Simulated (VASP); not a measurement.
# HfPb3S2 (an interface model) in VASP: a series of runs

Runs on HfPb3S2 (an interface model). Level: PBE+D3(BJ). Tasks: single point.

All numbers are computed with VASP 6.6.1; they aren't measurements. Logs are shortened: lines on timing, memory, paths and dates and some standing lists are left out, and cuts for length are marked.

## Step 1: The cell of the first run

The cell holds layers of an interface, 6 atoms: a = 3.618 Å, b = 3.618 Å, c = 25.506 Å, α = 90.00°, β = 90.00°, γ = 120.00°.

## Step 2: Single point, PBE+D3(BJ)

File INCAR:

```
SYSTEM = HfPb3S2
ALGO = Normal
DIPOL = 0.5 0.5 0.523
EDIFF = 1E-6
ENCUT = 400
GGA = PE
GGA_COMPAT = .FALSE.
IDIPOL = 3
ISIF = 2
ISMEAR = 1
IVDW = 12
LASPH = .TRUE.
LCHARG = .FALSE.
LDIPOL = .TRUE.
LREAL = .FALSE.
LWAVE = .FALSE.
NBANDS = 41
NELM = 120
NELMDL = -8
PREC = Accurate
SIGMA = 0.1
```

File KPOINTS:

```
k-points
0
G
  8 8 1
  0 0 0
```

File POSCAR:

```
HfPb3S2
1.0
    3.6178544327      0.0000000000      0.0000000000
   -1.8089272164      3.1331538459      0.0000000000
    0.0000000000      0.0000000000     25.5061925756
Pb S Hf
3 2 1
Direct
    0.0000000000      0.0000000000      0.2744431565
    0.6666666667      0.3333333333      0.3798876045
    0.3333333333      0.6666666667      0.4897237468
    0.3333333333      0.6666666667      0.6064567725
    0.6666666667      0.3333333333      0.7216395620
    1.0000000000      0.0000000000      0.6653154156
```

Potentials or basis: VASP PAW PBE potentials, release 64 (Pb_d, S, Hf_pv).

Launch:

```bash
> cat potpaw_PBE.64/Pb_d/POTCAR potpaw_PBE.64/S/POTCAR potpaw_PBE.64/Hf_pv/POTCAR > POTCAR
> mpirun -np 1 vasp_std > vasp.out
```

OUTCAR:

```text
SYSTEM = HfPb3S2
   EDIFF = 1E-6
   ENCUT = 400
   GGA = PE
   ISIF = 2
   ISMEAR = 1
   IVDW = 12
   LASPH = .TRUE.
   LREAL = .FALSE.
   NELM = 120
   NELMDL = -8
   PREC = Accurate
 IVDW          = 12

 ion  position               nearest neighbor table
   1  0.000  0.000  0.274-   2 3.41   2 3.41   2 3.41
   2  0.667  0.333  0.380-   1 3.41   1 3.41   1 3.41   3 3.49   3 3.49   3 3.49
   3  0.333  0.667  0.490-   4 2.98   2 3.49   2 3.49   2 3.49
   4  0.333  0.667  0.606-   6 2.57   6 2.57   6 2.57   3 2.98
   5  0.667  0.333  0.722-   6 2.54   6 2.54   6 2.54
   6  0.000  0.000  0.665-   5 2.54   5 2.54   5 2.54   4 2.57   4 2.57   4 2.57

  LATTYP: Found a hexagonal cell.
 ALAT       =     3.6178544327
 C/A-ratio  =     7.0500881255

  Lattice vectors:

 A1 = (   3.6178544327,   0.0000000000,   0.0000000000)
 A2 = (  -1.8089272164,   3.1331538459,   0.0000000000)
 A3 = (   0.0000000000,   0.0000000000,  25.5061925756)

Analysis of symmetry for initial positions (statically):
=====================================================================
 Subroutine PRICEL returns:
 Original cell was already a primitive cell.

 Routine SETGRP: Setting up the symmetry group for a
 hexagonal supercell.

 Subroutine GETGRP returns: Found  6 space group operations
 (whereof  6 operations were pure point group operations)
 out of a pool of 24 trial point group operations.

The static configuration has the point symmetry C_3v.

Analysis of symmetry for dynamics (positions and initial velocities):
=====================================================================
 Subroutine PRICEL returns:
 Original cell was already a primitive cell.

 Routine SETGRP: Setting up the symmetry group for a
 hexagonal supercell.

 Subroutine GETGRP returns: Found  6 space group operations
 (whereof  6 operations were pure point group operations)
 out of a pool of 24 trial point group operations.

The dynamic configuration has the point symmetry C_3v.

 Subroutine INISYM returns: Found  6 space group operations
 (whereof  6 operations are pure point group operations),
 and found     1 'primitive' translations

----------------------------------------------------------------------------------------

                                     Primitive cell

  volume of cell :     289.1202

  direct lattice vectors                    reciprocal lattice vectors
     3.617854433  0.000000000  0.000000000     0.276406920  0.159583610  0.000000000
    -1.808927216  3.133153846  0.000000000     0.000000000  0.319167219  0.000000000
     0.000000000  0.000000000 25.506192576     0.000000000  0.000000000  0.039206165

  length of vectors
     3.617854433  3.617854433 25.506192576     0.319167219  0.319167219  0.039206165

  position of ions in fractional coordinates (direct lattice)
     0.000000000  0.000000000  0.274443156
     0.666666667  0.333333333  0.379887604
     0.333333333  0.666666667  0.489723747
     0.333333333  0.666666667  0.606456773
     0.666666667  0.333333333  0.721639562
     0.000000000  0.000000000  0.665315416

  ion indices of the primitive-cell ions
   primitive index   ion index
                 1           1
                 2           2
                 3           3
                 4           4
                 5           5
                 6           6

----------------------------------------------------------------------------------------

 KPOINTS: k-points

Automatic generation of k-mesh.
 Grid dimensions read from file:
 generate k-points for:    8    8    1

 Generating k-lattice:

  Cartesian coordinates                     Fractional coordinates (reciprocal lattice)
     0.034550865  0.019947951  0.000000000     0.125000000  0.000000000  0.000000000
     0.000000000  0.039895902  0.000000000     0.000000000  0.125000000  0.000000000
     0.000000000  0.000000000  0.039206165     0.000000000  0.000000000  1.000000000

  Length of vectors
     0.039895902  0.039895902  0.039206165

  Shift w.r.t. Gamma in fractional coordinates (k-lattice)
     0.000000000  0.000000000  0.000000000

 Subroutine IBZKPT returns following result:
 ===========================================

 Found     10 irreducible k-points:

 Following reciprocal coordinates:
            Coordinates               Weight
  0.000000  0.000000  0.000000      1.000000
  0.125000  0.000000  0.000000      6.000000
  0.250000  0.000000  0.000000      6.000000
  0.375000  0.000000  0.000000      6.000000
  0.500000  0.000000  0.000000      3.000000
  0.125000  0.125000  0.000000      6.000000
  0.250000  0.125000  0.000000     12.000000
  0.375000  0.125000  0.000000     12.000000
  0.250000  0.250000  0.000000      6.000000
  0.375000  0.250000  0.000000      6.000000
   k-points           NKPTS =     10   k-points in BZ     NKDIM =     10   number of bands    NBANDS=     41
   number of dos      NEDOS =    301   number of ions     NIONS =      6
   total plane-waves  NPLWV =  96768
   dimension x,y,z NGX =    24 NGY =   24 NGZ =  168
   dimension x,y,z NGXF=    48 NGYF=   48 NGZF=  336
   ions per type =               3   2   1
   NGX,Y,Z   is equivalent  to a cutoff of  11.03, 11.03, 10.95 a.u.
   NGXF,Y,Z  is equivalent  to a cutoff of  22.06, 22.06, 21.90 a.u.
 SYSTEM =  HfPb3S2
   PREC   = accura    normal or accurate (medium, high low for compatibility)
   ISTART =      0    job   : 0-new  1-cont  2-samecut
   ICHARG =      2    charge: 1-file 2-atom 10-const
   ISPIN  =      1    spin polarized calculation?
   LNONCOLLINEAR =      F non collinear calculations
   LSORBIT =      F    spin-orbit coupling
   LASPH  =      T    aspherical Exc in radial PAW
   ENCUT  =  400.0 eV  29.40 Ry    5.42 a.u.   5.90  5.90 41.59*2*pi/ulx,y,z
   NELM   =    120;   NELMIN=  2; NELMDL= -8     # of ELM steps
   EDIFF  = 0.1E-05   stopping-criterion for ELM
   LREAL  =      F    real-space projection
   EDIFFG = 0.1E-04   stopping-criterion for IOM
   NSW    =      0    number of steps for IOM
   IBRION =     -1    ionic relax: 0-MD 1-quasi-New 2-CG
   NFREE  =      0    steps in history (QN), initial steepest desc. (CG)
   ISIF   =      2    stress and relaxation
   ISYM   =      2    0-nonsym 1-usesym 2-fastsym
   POTIM  = 0.5000    time-step for ionic-motion
   TEBEG  =    0.0;   TEEND  =   0.0 temperature during run
   PSTRESS=    0.0 pullay stress
   NELECT =      64.0000    total number of electrons
   NUPDOWN=      -1.0000    fix difference up-down
   EMIN   =  10.00;   EMAX   =-10.00  energy-range for DOS
   EFERMI =   0.00;   METHOD = LEGACY
   ISMEAR =     1;   SIGMA  =   0.10  broadening in eV -4-tet -1-fermi 0-gaus
   EFERMI_NEDOS =   21; number of points for ismear=-14 and -15
   IALGO  =     38    algorithm
   IMIX   =      4    mixing-type and parameters
     AMIX     =   0.40;   BMIX     =  1.00
     AMIX_MAG =   1.60;   BMIX_MAG =  1.00
  volume/ion in A,a.u.               =      48.19       325.18
  Fermi-wavevector in a.u.,A,eV,Ry     =   0.990320  1.871433 13.343679  0.980733
  Thomas-Fermi vector in A             =   2.121981
   LORBIT       =      0    0 simple, 1 ext, 2 COOP (PROOUT), +10 PAW based schemes
   GGA     = PE    functional components
   LHFCALC =     F    Hartree Fock is set to
   AEXX    =    0.0000 exact exchange contribution
   IVDW    =    12    specifies the selected vdW correction
   LEPSILON=     F    determine dielectric tensor
   LRPA    =     F    only Hartree local field effects (RPA)
 non-spin polarized calculation
 Methfessel and Paxton  Order N= 1 SIGMA  =   0.10
  energy-cutoff  :      400.00
  volume of cell :      289.12
 maximum number of plane-waves:      5272
 NGX is ok and might be reduce to    24
   NGX = 11   NGY = 11   NGZ = 83

 dipolmoment           0.000000      0.000000     -1.396977 electrons x Angstroem

 number of electron      63.9999967 magnetization

 dipolmoment           0.000000      0.000000      0.096213 electrons x Angstroem

 Free energy of the ion-electron system (eV)
  ---------------------------------------------------
  ext. energy  EPLUGINS =         0.00000000
  ---------------------------------------------------
  free energy    TOTEN  =       -33.30628522 eV

  energy without entropy =      -33.30505079  energy(sigma->0) =      -33.30587374

 E-fermi :   1.5088     XC(G=0):  -5.9886

 val. band max:        1.2867406107   @ k =   0.3750   0.0000   0.0000
 cond. band min:       1.5138848798   @ k =   0.2500   0.1250   0.0000
 fundamental gap:      0.2271442690
 Fermi energy:         1.5087839267

 k-point     1 :       0.0000    0.0000    0.0000
  band No.  band energies     occupation
      1     -30.3790      2.00000
      2     -30.3042      2.00000
      3     -30.3042      2.00000
      4     -15.7710      2.00000
      5     -15.7406      2.00000
      6     -15.7125      2.00000
[... 33 lines left out ...]
     40       6.2218      0.00000
     41       6.3616      0.00000

 k-point     2 :       0.1250    0.0000    0.0000
  band No.  band energies     occupation
      1     -30.3732      2.00000
      2     -30.3338      2.00000
      3     -30.3109      2.00000
      4     -15.7648      2.00000
      5     -15.7429      2.00000
      6     -15.7031      2.00000
[... 33 lines left out ...]
     40       5.6724      0.00000
     41       5.8834      0.00000

 k-point     3 :       0.2500    0.0000    0.0000
  band No.  band energies     occupation
      1     -30.4048      2.00000
      2     -30.3590      2.00000
      3     -30.3269      2.00000
      4     -15.7861      2.00000
      5     -15.7413      2.00000
      6     -15.7065      2.00000
[... 33 lines left out ...]
     40       5.4344      0.00000
     41       5.6307      0.00000

 k-point     4 :       0.3750    0.0000    0.0000
  band No.  band energies     occupation
      1     -30.4743      2.00000
      2     -30.3450      2.00000
      3     -30.3429      2.00000
      4     -15.8161      2.00000
      5     -15.7528      2.00000
      6     -15.7362      2.00000
[... 33 lines left out ...]
     40       5.2876      0.00000
     41       6.0277      0.00000

 k-point     5 :       0.5000    0.0000    0.0000
  band No.  band energies     occupation
      1     -30.5027      2.00000
      2     -30.3495      2.00000
      3     -30.3391      2.00000
      4     -15.8290      2.00000
      5     -15.7574      2.00000
      6     -15.7524      2.00000
[... 33 lines left out ...]
     40       4.9885      0.00000
     41       6.0038      0.00000

 k-point     6 :       0.1250    0.1250    0.0000
  band No.  band energies     occupation
      1     -30.3807      2.00000
      2     -30.3634      2.00000
      3     -30.3254      2.00000
      4     -15.7670      2.00000
      5     -15.7347      2.00000
      6     -15.7101      2.00000
[... 33 lines left out ...]
     40       5.3292      0.00000
     41       5.4332      0.00000

 k-point     7 :       0.2500    0.1250    0.0000
  band No.  band energies     occupation
      1     -30.4434      2.00000
      2     -30.3520      2.00000
      3     -30.3462      2.00000
      4     -15.7849      2.00000
      5     -15.7415      2.00000
      6     -15.7216      2.00000
[... 33 lines left out ...]
     40       4.9719      0.00000
     41       5.4357      0.00000

 k-point     8 :       0.3750    0.1250    0.0000
  band No.  band energies     occupation
      1     -30.4868      2.00000
      2     -30.3658      2.00000
      3     -30.3392      2.00000
      4     -15.8063      2.00000
      5     -15.7411      2.00000
      6     -15.7381      2.00000
[... 33 lines left out ...]
     40       4.7155      0.00000
     41       5.3398      0.00000

 k-point     9 :       0.2500    0.2500    0.0000
  band No.  band energies     occupation
      1     -30.4647      2.00000
      2     -30.3884      2.00000
      3     -30.3392      2.00000
      4     -15.7668      2.00000
      5     -15.7653      2.00000
      6     -15.7161      2.00000
[... 33 lines left out ...]
     40       4.4997      0.00000
     41       5.3635      0.00000

 k-point    10 :       0.3750    0.2500    0.0000
  band No.  band energies     occupation
      1     -30.4660      2.00000
      2     -30.4120      2.00000
      3     -30.3353      2.00000
      4     -15.7773      2.00000
      5     -15.7542      2.00000
      6     -15.7307      2.00000
[... 33 lines left out ...]
     40       4.2703      0.00000
     41       5.1175      0.00000

------------------------ aborting loop because EDIFF is reached ----------------------------------------

 vacuum level on the upper side and lower side of the slab       (xc-potential included)         0.580        -0.943

 Edisp (eV)   -1.83271

 E8    (eV) :    -0.8880

  FORCE on cell =-STRESS in cart. coord.  units (eV):
  Direction    XX          YY          ZZ          XY          YZ          ZX
  --------------------------------------------------------------------------------------
  -------------------------------------------------------------------------------------
  Total      -2.56723    -2.56723    -0.40437     0.00000    -0.00000     0.00000
  in kB     -14.22646   -14.22646    -2.24086     0.00000    -0.00000     0.00000
  external pressure =      -10.23 kB  Pullay stress =        0.00 kB

 VOLUME and BASIS-vectors are now :
 -----------------------------------------------------------------------------
  energy-cutoff  :      400.00
  volume of cell :      289.12
      direct lattice vectors                 reciprocal lattice vectors
     3.617854433  0.000000000  0.000000000     0.276406920  0.159583610  0.000000000
    -1.808927216  3.133153846  0.000000000     0.000000000  0.319167219  0.000000000
     0.000000000  0.000000000 25.506192576     0.000000000  0.000000000  0.039206165

 POSITION                                       TOTAL-FORCE (eV/Angst)
 -----------------------------------------------------------------------------------
      0.00000      0.00000      7.00000         0.000000     -0.000000      0.039203
      1.80893      1.04438      9.68949        -0.000000      0.000000     -0.027857
     -0.00000      2.08877     12.49099         0.000000      0.000000     -0.022888
     -0.00000      2.08877     15.46840        -0.000000     -0.000000      0.086277
      1.80893      1.04438     18.40628         0.000000     -0.000000     -0.059210
      0.00000      0.00000     16.96966         0.000000     -0.000000     -0.015526
 -----------------------------------------------------------------------------------
    total drift:                                0.000000      0.000000      0.001324

  FREE ENERGIE OF THE ION-ELECTRON SYSTEM (eV)
  ---------------------------------------------------
  free  energy   TOTEN  =       -35.1389969396 eV

  energy  without entropy=      -35.1377625113  energy(sigma->0) =      -35.13858546

 vacuum level on the upper side and lower side of the slab         6.324         4.748
```

It took 2.1 min on 1 thread of Intel Xeon Platinum 8375C at 2.90GHz (Ice Lake), shared host; peak memory 0.33 GiB.

Results:

```
Free energy                : -35.1390 eV
Largest force              : 0.086 eV/Å
Band gap on the k mesh     : zero (bands 32 and 33 overlap by 1.94 eV)
Dispersion energy per atom : -0.305 eV
```

Forces in eV/Å, atoms in the order of the input:
```
Pb   0.000  0.000  0.039
Pb   0.000  0.000 -0.028
Pb   0.000  0.000 -0.023
S    0.000  0.000  0.086
S    0.000  0.000 -0.059
Hf   0.000  0.000 -0.016
```

Caveat: spin-orbit coupling is left out, which moves the levels of the heavy elements.

## Step 3: Single point, PBE+D3(BJ)

File INCAR:

```
ALGO = Normal ; DIPOL = 0.5 0.5 0.519
EDIFF = 1E-6 ; ENCUT = 400
GGA = PE ; GGA_COMPAT = F
IDIPOL = 3 ; ISIF = 2
ISMEAR = 1 ; IVDW = 12
LASPH = T ; LCHARG = T
LDIPOL = T ; LELF = T
LREAL = F ; LVACPOTAV = T
LVHAR = T ; LWAVE = F
NBANDS = 41 ; NELM = 120
NELMDL = -8 ; PREC = Accurate
SIGMA = 0.1
```

File KPOINTS:

```
k-points
0
Gamma
  12 12 1
```

File POSCAR:

```
HfPb3S2
1.0
    3.6178544327      0.0000000000      0.0000000000
   -1.8089272164      3.1331538459      0.0000000000
    0.0000000000      0.0000000000     25.5061925756
Pb S Hf
3 2 1
Direct
    0.0000000000      0.0000000000      0.2744431565
    0.6666666667      0.3333333333      0.3763299363
    0.3333333333      0.6666666667      0.4831313737
    0.3333333333      0.6666666667      0.6024285377
    0.6666666667      0.3333333333      0.7174316258
    1.0000000000      0.0000000000      0.6609657254
```

Potentials or basis: VASP PAW PBE potentials, release 64 (Pb_d, S, Hf_pv).

Launch:

```bash
> cat potpaw_PBE.64/Pb_d/POTCAR potpaw_PBE.64/S/POTCAR potpaw_PBE.64/Hf_pv/POTCAR > POTCAR
> mpirun -np 1 vasp_std > vasp.out
```

It took 3.7 min on 1 thread of Intel Xeon Platinum 8375C at 2.90GHz (Ice Lake), shared host; peak memory 0.37 GiB.

Results (log left out):

| Property | Result |
| --- | --- |
| Free energy | -35.1266 eV |
| Largest force | 0.071 eV/Å |
| Band gap on the k mesh | zero (bands 32 and 33 overlap by 1.86 eV) |
| Dispersion energy per atom | -0.307 eV |

Forces on the atoms (eV/Å):
```
Pb   0.000  0.000 -0.004
Pb   0.000  0.000  0.004
Pb   0.000  0.000 -0.008
S    0.000  0.000  0.070
S    0.000  0.000 -0.071
Hf   0.000  0.000  0.009
```

Levels at points of the mesh, in eV from the Fermi level:
```
           k point  band 28  band 29  band 30  band 31  band 32  band 33  band 34  band 35  band 36  band 37
(0.00, 0.00, 0.00)    -1.97    -1.46    -1.46     0.59     0.79     0.79     1.56     3.26     4.11     4.18
(0.50, 0.00, 0.00)    -3.56    -2.95    -2.48    -2.21    -2.00    -0.22     1.43     1.85     1.87     2.90
```

Caveat: spin-orbit coupling is left out, which moves the levels of the heavy elements.

The gap in the log of VASP goes by the Fermi energy; the results here count the filled bands.